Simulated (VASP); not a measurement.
# AlGa3O6 (P1) in VASP: further runs

AlGa3O6 is run at these levels: PBEsol; tasks: single point.

Everything below comes from runs of VASP 6.6.1. Logs are shortened: lines on timing, memory, paths and dates and some standing lists are left out, and cuts for length are marked.

## Step 1: The cell of the first run

The typed cell holds 120 atoms: a = 12.160 Å, b = 9.036 Å, c = 11.532 Å, α = 90.00°, β = 103.81°, γ = 90.00°.

## Step 2: Single point, PBEsol

Contents of INCAR:

```
SYSTEM = AlGa3O6
  PREC = Accurate
  ENCUT = 700
  EDIFF = 1E-6
  ISMEAR = -1
  SIGMA = 0.05
  LREAL = Auto
  LASPH = .TRUE.
  NELM = 120
  ALGO = Normal
  ISIF = 2
  LWAVE = .FALSE.
  LCHARG = .FALSE.
  GGA = PS
  NBANDS = 534
  ISYM = -1
  GGA_COMPAT = .FALSE.
  KPAR = 1
```

Contents of KPOINTS:

```
explicit points
1
Reciprocal
  0.25000000   0.25000000   0.25000000 1
```

Contents of POSCAR:

```
AlGa3O6
1.0
   12.1602250023      0.0000000000     -0.0067928078
    0.0000000000      9.0357504940      0.0000000000
   -2.7455383844      0.0000000000     11.2005035031
Ga Al O
36 12 72
Direct
    0.4066050000      0.1670220000      0.1027730000
    0.4132980000      0.1688640000      0.6031870000
    0.4088230000      0.4985900000      0.1029000000
    0.4090350000      0.8333790000      0.1025770000
    0.1584590000      0.1665750000      0.6569300000
    0.1581980000      0.4993610000      0.1553210000
[... 112 lines left out ...]
    0.9951200000      0.8336650000      0.1278640000
    0.9948590000      0.8331050000      0.6265750000
```

Potentials or basis: VASP PAW PBE potentials, release 64 (Ga_d, Al, O).

The run is started by

```console
cat potpaw_PBE.64/Ga_d/POTCAR potpaw_PBE.64/Al/POTCAR potpaw_PBE.64/O/POTCAR > POTCAR
mpirun -np 4 vasp_std > vasp.out
```

OUTCAR:

```text
SYSTEM = AlGa3O6
   PREC = Accurate
   ENCUT = 700
   EDIFF = 1E-6
   ISMEAR = -1
   LREAL = Auto
   LASPH = .TRUE.
   NELM = 120
   ISIF = 2
   GGA = PS
   ISYM = -1

 ion  position               nearest neighbor table
   1  0.407  0.167  0.103-  50 1.83  93 1.84  91 1.84  55 1.86
   2  0.413  0.169  0.603-  49 1.83  92 1.85  94 1.85  56 1.87  37 2.99  38 3.06
   3  0.409  0.499  0.103-  93 1.83  95 1.83  52 1.83  57 1.87
   4  0.409  0.833  0.103-  54 1.83  91 1.83  95 1.83  59 1.87
   5  0.158  0.167  0.657- 116 1.93  70 1.93  68 1.93  56 2.02  80 2.07  82 2.07
   6  0.158  0.499  0.155- 117 1.93  69 1.94  71 1.95  57 2.01  83 2.07  81 2.11  39 3.00  43 3.09

   7  0.158  0.499  0.657-  72 1.93  70 1.94 118 1.94  58 2.03  82 2.05  84 2.08
   8  0.158  0.834  0.155- 119 1.93  67 1.94  71 1.96  59 2.00  83 2.09  79 2.10  39 3.01
   9  0.159  0.833  0.657-  72 1.93 120 1.94  68 1.94  60 2.02  80 2.05  84 2.08
  10  0.089  0.002  0.396-  65 1.83  68 1.83  61 1.84  79 1.87
  11  0.086  0.999  0.897-  67 1.84  62 1.85  66 1.86  80 1.88  40 3.01
  12  0.090  0.331  0.396-  63 1.83  70 1.83  61 1.84  81 1.87
  13  0.086  0.334  0.897-  69 1.84  62 1.85  64 1.85  82 1.88  40 3.00
  14  0.090  0.666  0.397-  63 1.83  65 1.83  72 1.83  83 1.87
  15  0.908  0.002  0.100- 119 1.84  74 1.85 115 1.85  85 1.88
  16  0.907  0.001  0.601- 116 1.83  73 1.83 120 1.83  86 1.88
  17  0.908  0.331  0.100- 117 1.84  76 1.84 115 1.84  87 1.88
  18  0.906  0.332  0.601-  75 1.83 116 1.83 118 1.84  88 1.87
  19  0.906  0.667  0.099-  78 1.84 117 1.84 119 1.84  89 1.87
  20  0.907  0.666  0.603-  77 1.83 118 1.83 120 1.83  90 1.86
  21  0.659  0.000  0.160-  91 1.93 107 1.94 103 1.94  85 2.01 109 2.05 113 2.07  45 3.04
  22  0.658  0.998  0.655-  92 1.94 104 1.95 108 1.96  86 2.01 114 2.09 110 2.12  42 3.01  41 3.05
                            48 3.08  46 3.08
  23  0.660  0.332  0.158-  93 1.92 103 1.94 105 1.94  87 2.01 111 2.06 109 2.06  45 3.05
  24  0.659  0.666  0.159-  95 1.93 107 1.94 105 1.95  89 1.99 111 2.06 113 2.08
  25  0.343  1.000  0.346-  49 1.94  53 1.95  97 1.95  79 2.02  59 2.07  55 2.11  43 3.01  39 3.09

  26  0.342  0.999  0.842-  54 1.93  50 1.93  98 1.94  80 2.02  56 2.06  60 2.08
  27  0.341  0.333  0.842-  52 1.93 100 1.93  50 1.94  82 2.01  56 2.05  58 2.09
  28  0.343  0.665  0.347- 101 1.94  53 1.95  51 1.95  83 2.01  57 2.09  59 2.09  43 3.00
  29  0.341  0.666  0.841-  52 1.94  54 1.94 102 1.94  84 2.02  60 2.07  58 2.07
  30  0.590  0.167  0.398- 104 1.84  99 1.84  97 1.84 109 1.87  44 3.03
  31  0.593  0.167  0.898- 103 1.83 100 1.83  98 1.83 110 1.87
  32  0.590  0.499  0.401- 106 1.84 101 1.84  99 1.85 111 1.88  44 3.01
  33  0.594  0.500  0.898- 105 1.83 100 1.83 102 1.83 112 1.87
  34  0.594  0.832  0.899-  98 1.83 102 1.83 107 1.83 114 1.87
  35  0.841  0.498  0.344-  63 1.92  75 1.94  77 1.94 111 2.00  89 2.07  87 2.08  45 2.99
  36  0.840  0.835  0.344-  65 1.92  77 1.94  73 1.95 113 2.00  89 2.06  85 2.07  45 3.00
  37  0.413  0.500  0.604-  94 1.78  51 1.78  96 1.79  58 1.82  38 2.98   2 2.99  42 3.25  41 3.26
                            43 3.30
  38  0.412  0.830  0.605-  53 1.77  92 1.77  96 1.78  60 1.81  37 2.98   2 3.06  42 3.26
  39  0.159  0.167  0.160- 115 1.88  69 1.89  67 1.89  55 1.95  79 1.99  81 2.01   6 3.00   8 3.01
                            43 3.05  25 3.09
  40  0.086  0.666  0.895-  64 1.78  66 1.78  71 1.78  84 1.81  13 3.00  11 3.01  48 3.27  47 3.27

  41  0.659  0.335  0.661-  94 1.88 104 1.89 106 1.89  88 1.95 110 2.00 112 2.00  42 2.98  47 3.03
                            46 3.04  22 3.05  37 3.26
  42  0.658  0.665  0.659- 106 1.89 108 1.90  96 1.91  90 1.97 114 2.00 112 2.02  41 2.98  22 3.01
                            47 3.05  48 3.06  37 3.25  38 3.26  44 3.27
  43  0.341  0.333  0.342-  49 1.88  99 1.88  51 1.90  81 1.95  57 1.99  55 2.01  28 3.00  25 3.01
                            39 3.05   6 3.09  37 3.30
  44  0.591  0.832  0.400- 101 1.77  97 1.77 108 1.77 113 1.81  32 3.01  30 3.03  42 3.27
  45  0.840  0.167  0.341-  61 1.87  75 1.88  73 1.89 109 1.94  87 1.99  85 1.99  35 2.99  36 3.00
                            21 3.04  23 3.05
  46  0.839  0.167  0.840-  62 1.86  76 1.90  74 1.90 110 1.93  88 2.03  86 2.03  47 3.01  48 3.03
                            41 3.04  22 3.08
  47  0.840  0.500  0.840-  64 1.89  78 1.90  76 1.90 112 1.95  90 2.02  88 2.02  48 3.00  46 3.01
                            41 3.03  42 3.05  40 3.27
  48  0.840  0.832  0.840-  66 1.89  78 1.89  74 1.91 114 1.95  86 2.02  90 2.02  47 3.00  46 3.03
                            42 3.06  22 3.08  40 3.27
  49  0.340  0.172  0.445-   2 1.83  43 1.88  25 1.94
  50  0.333  0.166  0.945-   1 1.83  26 1.93  27 1.94
  51  0.343  0.493  0.450-  37 1.78  43 1.90  28 1.95
  52  0.332  0.500  0.945-   3 1.83  27 1.93  29 1.94
  53  0.339  0.832  0.452-  38 1.77  28 1.95  25 1.95
  54  0.333  0.833  0.945-   4 1.83  26 1.93  29 1.94
  55  0.324  0.171  0.219-   1 1.86  39 1.95  43 2.01  25 2.11
  56  0.328  0.167  0.719-   2 1.87   5 2.02  27 2.05  26 2.06
  57  0.327  0.494  0.221-   3 1.87  43 1.99   6 2.01  28 2.09
  58  0.330  0.500  0.715-  37 1.82   7 2.03  29 2.07  27 2.09
  59  0.326  0.833  0.219-   4 1.87   8 2.00  25 2.07  28 2.09
  60  0.329  0.832  0.716-  38 1.81   9 2.02  29 2.07  26 2.08
  61  0.998  0.167  0.372-  10 1.84  12 1.84  45 1.87
  62  0.996  0.166  0.868-  13 1.85  11 1.85  46 1.86
  63  0.003  0.499  0.372-  14 1.83  12 1.83  35 1.92
  64  1.000  0.506  0.870-  40 1.78  13 1.85  47 1.89
  65  0.003  0.833  0.372-  14 1.83  10 1.83  36 1.92
  66  0.000  0.828  0.871-  40 1.78  11 1.86  48 1.89
[... 40 lines left out ...]
 107  0.669  0.834  0.057-  34 1.83  21 1.94  24 1.94
 108  0.661  0.826  0.553-  44 1.77  42 1.90  22 1.96
 109  0.676  0.167  0.284-  30 1.87  45 1.94  21 2.05  23 2.06
 110  0.676  0.172  0.782-  31 1.87  46 1.93  41 2.00  22 2.12
 111  0.672  0.498  0.283-  32 1.88  35 2.00  23 2.06  24 2.06
 112  0.676  0.501  0.780-  33 1.87  47 1.95  41 2.00  42 2.02
 113  0.671  0.834  0.286-  44 1.81  36 2.00  21 2.07  24 2.08
 114  0.676  0.827  0.781-  34 1.87  48 1.95  42 2.00  22 2.09
 115  0.000  0.166  0.129-  17 1.84  15 1.85  39 1.88
 116  0.996  0.167  0.629-  16 1.83  18 1.83   5 1.93
 117  0.995  0.500  0.129-  17 1.84  19 1.84   6 1.93
 118  0.995  0.499  0.627-  20 1.83  18 1.84   7 1.94
 119  0.995  0.834  0.128-  15 1.84  19 1.84   8 1.93
 120  0.995  0.833  0.627-  16 1.83  20 1.83   9 1.94

IMPORTANT INFORMATION: All symmetrisations will be switched off!
NOSYMM: (Re-)initialisation of all symmetry stuff for point group C_1.

----------------------------------------------------------------------------------------

                                     Primitive cell

  volume of cell :    1230.5065

  direct lattice vectors                    reciprocal lattice vectors
    12.160225002  0.000000000 -0.006792808     0.082246582  0.000000000  0.020160803
     0.000000000  9.035750494  0.000000000     0.000000000  0.110671493  0.000000000
    -2.745538384  0.000000000 11.200503503     0.000049880  0.000000000  0.089293928

  length of vectors
    12.160226900  9.035750494 11.532096936     0.084681511  0.110671493  0.089293941

  position of ions in fractional coordinates (direct lattice)
     0.406605000  0.167022000  0.102773000
     0.413298000  0.168864000  0.603187000
     0.408823000  0.498590000  0.102900000
     0.409035000  0.833379000  0.102577000
     0.158459000  0.166575000  0.656930000
     0.158198000  0.499361000  0.155321000
[... 112 lines left out ...]
     0.995120000  0.833665000  0.127864000
     0.994859000  0.833105000  0.626575000

  ion indices of the primitive-cell ions
   primitive index   ion index
                 1           1
                 2           2
                 3           3
                 4           4
                 5           5
                 6           6
[... 112 lines left out ...]
               119         119
               120         120

----------------------------------------------------------------------------------------

 KPOINTS: explicit points

Read explicit list of k-points.

 Found      1 k-points:

 Following reciprocal coordinates:
            Coordinates               Weight
  0.250000  0.250000  0.250000      1.000000
   k-points           NKPTS =      1   k-points in BZ     NKDIM =      1   number of bands    NBANDS=    536
   number of dos      NEDOS =    301   number of ions     NIONS =    120
   total plane-waves  NPLWV = 864000
   dimension x,y,z NGX =   108 NGY =   80 NGZ =  100
   dimension x,y,z NGXF=   216 NGYF=  160 NGZF=  200
   ions per type =              36  12  72
   NGX,Y,Z   is equivalent  to a cutoff of  14.76, 14.72, 14.42 a.u.
   NGXF,Y,Z  is equivalent  to a cutoff of  29.53, 29.44, 28.83 a.u.
 SYSTEM =  AlGa3O6
   PREC   = accura    normal or accurate (medium, high low for compatibility)
   ISTART =      0    job   : 0-new  1-cont  2-samecut
   ICHARG =      2    charge: 1-file 2-atom 10-const
   ISPIN  =      1    spin polarized calculation?
   LNONCOLLINEAR =      F non collinear calculations
   LSORBIT =      F    spin-orbit coupling
   LASPH  =      T    aspherical Exc in radial PAW
   ENCUT  =  700.0 eV  51.45 Ry    7.17 a.u.  26.23 19.49 24.88*2*pi/ulx,y,z
   NELM   =    120;   NELMIN=  2; NELMDL= -5     # of ELM steps
   EDIFF  = 0.1E-05   stopping-criterion for ELM
   LREAL  =      T    real-space projection
   EDIFFG = 0.1E-04   stopping-criterion for IOM
   NSW    =      0    number of steps for IOM
   IBRION =     -1    ionic relax: 0-MD 1-quasi-New 2-CG
   NFREE  =      0    steps in history (QN), initial steepest desc. (CG)
   ISIF   =      2    stress and relaxation
   ISYM   =     -1    0-nonsym 1-usesym 2-fastsym
   POTIM  = 0.5000    time-step for ionic-motion
   TEBEG  =    0.0;   TEEND  =   0.0 temperature during run
   PSTRESS=    0.0 pullay stress
   NELECT =     936.0000    total number of electrons
   NUPDOWN=      -1.0000    fix difference up-down
   EMIN   =  10.00;   EMAX   =-10.00  energy-range for DOS
   EFERMI =   0.00;   METHOD = LEGACY
   ISMEAR =    -1;   SIGMA  =   0.05  broadening in eV -4-tet -1-fermi 0-gaus
   EFERMI_NEDOS =   21; number of points for ismear=-14 and -15
   IALGO  =     38    algorithm
   IMIX   =      4    mixing-type and parameters
     AMIX     =   0.40;   BMIX     =  1.00
     AMIX_MAG =   1.60;   BMIX_MAG =  1.00
  volume/ion in A,a.u.               =      10.25        69.20
  Fermi-wavevector in a.u.,A,eV,Ry     =   1.494418  2.824041 30.385697  2.233286
  Thomas-Fermi vector in A             =   2.606693
   LORBIT       =      0    0 simple, 1 ext, 2 COOP (PROOUT), +10 PAW based schemes
   GGA     = PS    functional components
   LHFCALC =     F    Hartree Fock is set to
   AEXX    =    0.0000 exact exchange contribution
   IVDW    =     0    specifies the selected vdW correction
   LEPSILON=     F    determine dielectric tensor
   LRPA    =     F    only Hartree local field effects (RPA)
 non-spin polarized calculation
  energy-cutoff  :      700.00
  volume of cell :     1230.51
 maximum number of plane-waves:     51747
 NGX is ok and might be reduce to   108

 number of electron     936.0000049 magnetization

 Free energy of the ion-electron system (eV)
  ---------------------------------------------------
  ext. energy  EPLUGINS =         0.00000000
  ---------------------------------------------------
  free energy    TOTEN  =      -810.10250489 eV

  energy without entropy =     -810.10250489  energy(sigma->0) =     -810.10250489

 E-fermi :   5.3605     XC(G=0): -11.7552

 val. band max:        4.0464952560   @ k =   0.2500   0.2500   0.2500
 cond. band min:       7.5832917665   @ k =   0.2500   0.2500   0.2500
 fundamental gap:      3.5367965106
 Fermi energy:         5.3605453621

 k-point     1 :       0.2500    0.2500    0.2500
  band No.  band energies     occupation
      1     -14.7522      2.00000
      2     -14.6133      2.00000
      3     -14.5871      2.00000
      4     -14.3991      2.00000
      5     -14.3660      2.00000
      6     -14.2517      2.00000
[... 472 lines left out ...]
    479       9.8841      0.00000
    480       9.9897      0.00000
 [bands above 480 left out]

------------------------ aborting loop because EDIFF is reached ----------------------------------------

  FORCE on cell =-STRESS in cart. coord.  units (eV):
  Direction    XX          YY          ZZ          XY          YZ          ZX
  --------------------------------------------------------------------------------------
  -------------------------------------------------------------------------------------
  Total       -0.7336990      0.0214265     -0.6853946     -0.2042177     -0.1013925     -0.8664964
  in kB       -0.9553106      0.0278983     -0.8924160     -0.2659010     -0.1320178     -1.1282190
  external PRESSURE =      -0.6066094 kB  Pullay stress =       0.0000000 kB

 VOLUME and BASIS-vectors are now :
 -----------------------------------------------------------------------------
  energy-cutoff  :      700.00
  volume of cell :     1230.51
      direct lattice vectors                 reciprocal lattice vectors
    12.160225002  0.000000000 -0.006792808     0.082246582  0.000000000  0.020160803
     0.000000000  9.035750494  0.000000000     0.000000000  0.110671493  0.000000000
    -2.745538384  0.000000000 11.200503503     0.000049880  0.000000000  0.089293928

 POSITION                                       TOTAL-FORCE (eV/Angst)
 -----------------------------------------------------------------------------------
      4.66224      1.50917      1.14835        -0.003798     -0.001125      0.003326
      3.36972      1.52581      6.75319        -0.002185     -0.009948      0.002979
      4.68886      4.50513      1.14975        -0.002447      0.001690     -0.008240
      4.69233      7.53020      1.14614        -0.004483     -0.005444     -0.013874
      0.12327      1.50513      7.35687        -0.014490     -0.001685     -0.016578
      1.49728      4.51210      1.73860        -0.005455      0.008697     -0.027048
[... 112 lines left out ...]
     11.74983      7.53279      1.42538        -0.012228     -0.003165     -0.005565
     10.37742      7.52773      7.01120        -0.013577     -0.001536     -0.003643
 -----------------------------------------------------------------------------------
    total drift:                                0.026257     -0.004090     -0.000682

  FREE ENERGIE OF THE ION-ELECTRON SYSTEM (eV)
  ---------------------------------------------------
  free  energy   TOTEN  =      -810.1025048904 eV

  energy  without entropy=     -810.1025048904  energy(sigma->0) =     -810.10250489
```

Run time: 13 min. Hardware: 4 MPI ranks of Intel Xeon Platinum 8559C (Emerald Rapids), shared host; peak memory 0.73 GiB.

Results:

| Quantity | Value |
| --- | --- |
| Free energy | -810.1025 eV |
| Pressure | -0.1 GPa |
| Largest force | 0.049 eV/Å |
| Band gap on the k mesh | 3.54 eV |

Forces on the atoms (eV/Å):
```
Ga  -0.004 -0.001  0.003
Ga  -0.002 -0.010  0.003
Ga  -0.002  0.002 -0.008
Ga  -0.004 -0.005 -0.014
Ga  -0.014 -0.002 -0.017
Ga  -0.005  0.009 -0.027
Ga  -0.006  0.002 -0.010
Ga  -0.008 -0.005 -0.018
Ga  -0.003 -0.006 -0.013
Ga   0.012 -0.008 -0.002
Ga   0.021  0.003  0.006
Ga   0.014  0.006 -0.002
Ga   0.013 -0.007  0.005
Ga   0.014  0.006  0.006
Ga  -0.001  0.003 -0.003
Ga   0.007  0.007  0.010
Ga   0.001  0.000 -0.001
Ga   0.010 -0.008  0.004
Ga  -0.003  0.005  0.002
Ga   0.007  0.004  0.012
Ga  -0.026 -0.007 -0.035
Ga  -0.025 -0.015 -0.013
Ga  -0.039 -0.004 -0.030
Ga  -0.039  0.010 -0.026
Ga   0.009 -0.008  0.008
Ga   0.017 -0.012  0.030
Ga   0.019  0.005  0.027
Ga   0.019  0.006  0.007
Ga   0.026  0.011  0.025
Ga  -0.012  0.002  0.008
Ga  -0.014  0.000  0.000
Ga  -0.015  0.001  0.002
Ga  -0.009  0.002 -0.007
Ga  -0.016 -0.002  0.002
Ga   0.017  0.000  0.016
Ga   0.018 -0.006  0.008
Al  -0.018  0.014  0.005
Al  -0.016 -0.009  0.017
Al   0.010 -0.013 -0.007
Al   0.027  0.007 -0.004
Al  -0.014  0.007  0.012
Al  -0.010  0.014  0.009
Al   0.005  0.005 -0.003
Al  -0.002  0.001 -0.014
Al  -0.001  0.002 -0.008
Al   0.010 -0.012 -0.009
Al   0.006  0.009 -0.007
Al   0.003  0.002 -0.008
O    0.005  0.018  0.012
O   -0.007  0.000  0.018
O    0.003 -0.026  0.001
O   -0.004 -0.002  0.018
O   -0.008  0.000  0.003
O   -0.008  0.000  0.019
O   -0.006  0.018 -0.006
O    0.024  0.002 -0.018
O    0.012 -0.024  0.007
O    0.023 -0.006 -0.020
O    0.012  0.005 -0.007
O    0.018  0.000 -0.021
O   -0.012  0.001  0.001
O   -0.013  0.007  0.003
O   -0.001 -0.003  0.002
O   -0.024 -0.012 -0.002
O   -0.002 -0.003  0.002
O   -0.025  0.012 -0.002
O   -0.003  0.024 -0.003
O    0.001  0.003 -0.027
O   -0.004 -0.020 -0.007
O    0.001  0.000 -0.024
O   -0.001 -0.004 -0.002
O    0.000 -0.001 -0.028
O   -0.001  0.020  0.014
O    0.006  0.001 -0.014
O   -0.001 -0.017  0.009
O    0.004  0.001 -0.006
O   -0.002  0.002  0.026
O    0.001 -0.003 -0.004
O   -0.025  0.027  0.001
O   -0.025  0.000  0.015
O   -0.006 -0.022  0.010
O   -0.029  0.001  0.012
O   -0.025 -0.001  0.020
O   -0.030  0.000  0.010
O    0.016  0.026  0.011
O    0.011 -0.002  0.020
O    0.025 -0.021  0.003
O    0.000 -0.004  0.005
O    0.015  0.002 -0.011
O    0.002 -0.001  0.001
O    0.001  0.001  0.010
O    0.003  0.010  0.001
O   -0.001  0.000  0.006
O    0.021 -0.007 -0.002
O    0.004  0.002  0.006
O    0.029  0.003  0.000
O    0.017  0.012  0.008
O    0.016  0.004  0.000
O   -0.006 -0.001  0.003
O    0.012 -0.002 -0.001
O    0.011 -0.013  0.004
O    0.012 -0.003 -0.006
O    0.015  0.004 -0.019
O    0.005  0.022 -0.013
O    0.016 -0.002 -0.016
O    0.001 -0.008 -0.001
O    0.010  0.002 -0.012
O    0.010 -0.022  0.004
O    0.006  0.003  0.030
O    0.001  0.020  0.010
O   -0.012 -0.001  0.018
O    0.007 -0.003 -0.008
O   -0.016 -0.001  0.023
O    0.013 -0.016  0.007
O    0.004  0.003  0.002
O   -0.012  0.001 -0.007
O   -0.016 -0.001 -0.010
O   -0.018 -0.001 -0.005
O   -0.012 -0.003 -0.006
O   -0.014 -0.002 -0.004
```

Caveat: the PAW data sets were made with another functional, which shifts forces and pressure a little; a shifted mesh leaves out Γ, where band edges can lie. A k mesh can miss the band edges.

[end of part 1 of 2]
